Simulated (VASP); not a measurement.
Input of a VASP 6.6.1 run:

INCAR

```
SYSTEM = Rh
PREC = Accurate
ENCUT = 600
EDIFF = 1E-8
ISMEAR = -1
SIGMA = 0.05
LREAL = .False.
LASPH = .True.
NELM = 60
ALGO = Normal
ISIF = 3
LWAVE = .False.
LCHARG = .False.
IBRION = 6
NFREE = 2
POTIM = 0.015
NSW = 1
```

KPOINTS

```
regular mesh
0
Gamma
  24 24 24
  0 0 0
```

File POSCAR:

```
Rh
1.0
    0.0000000000      1.8768494007      1.8768494007
    1.8768494007      0.0000000000      1.8768494007
    1.8768494007      1.8768494007      0.0000000000
Rh
1
Direct
    0.0000000000      0.0000000000      0.0000000000
```

Potentials or basis: VASP PAW LDA potentials, release 64 (Rh_pv).

The run is started by

```sh
$ cat potpaw_LDA.64/Rh_pv/POTCAR > POTCAR
$ mpirun -np 1 vasp_std > vasp.out
```

(1) What does it give for the elastic constants C11, C12, C44?

(2) Estimate the Voigt bulk modulus.

## Answers

(1) 507, 228, 228 GPa.

(2) 321 GPa.

Run time: the LDA elastic-constant run behind this took 21 min (wall time) on one MPI rank of Intel Xeon 6975P-C (Granite Rapids). The host was shared with other jobs, which can slow a run.
